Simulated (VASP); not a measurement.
A run of VASP 6.6.1 is set up as follows.

Contents of INCAR:

```
  ALGO = Normal
  EDIFF = 1E-6
  ENCUT = 520
  GGA = PE
  GGA_COMPAT = F
  ISIF = 2
  ISMEAR = 1
  LASPH = T
  LCHARG = F
  LREAL = F
  LWAVE = F
  NBANDS = 29
  NELM = 120
  PREC = Accurate
  SIGMA = 0.15
```

The input KPOINTS:

```
k-points
0
Gamma
  4 3 2
```

File POSCAR:

```
PbBr2F2
1.0
    4.2273240000      0.0410690000      0.0453920000
    0.0410690000      4.4420400000     -0.0391960000
    0.0824220000     -0.0711730000      7.5948810000
Pb F Br
1 2 2
Direct
    0.4922916931      0.0021353097      0.8264518682
    1.0144921454      0.9995913965      0.9234280507
    0.5721334932      0.4659447422      0.8866864256
    0.9725340543      0.5184009287      0.6559321966
    0.4981559466     -0.0089817860      0.3608294396
```

Potentials or basis: VASP PAW PBE potentials, release 64 (Pb_d, F, Br).

Command:

```sh
$ cat potpaw_PBE.64/Pb_d/POTCAR potpaw_PBE.64/F/POTCAR potpaw_PBE.64/Br/POTCAR > POTCAR
$ mpirun -np 1 vasp_std > vasp.out
```

Question: What does it give for the largest force?

Answer: 1.603 eV/Å.

Question: What does it give for the band gap on the k mesh?

Answer: 0.09 eV.

Forces on the atoms (eV/Å):
```
Pb   0.523 -1.137 -1.001
F   -0.679  0.072  0.962
F    0.081  1.069  0.864
Br   0.319 -0.003 -1.294
Br  -0.244 -0.001  0.469
```

Caveat: the k points lie up to 0.47 Å⁻¹ apart; spin-orbit coupling is left out, which moves the levels of the heavy elements; forces of over 1 eV/Å act on the atoms, so gaps and moduli don't describe the material at rest. A k mesh can miss the band edges.

The PBE single point behind this (5 atoms in its input) took 2.4 min on one MPI rank of Intel Xeon 8481C. The host was shared with other jobs.
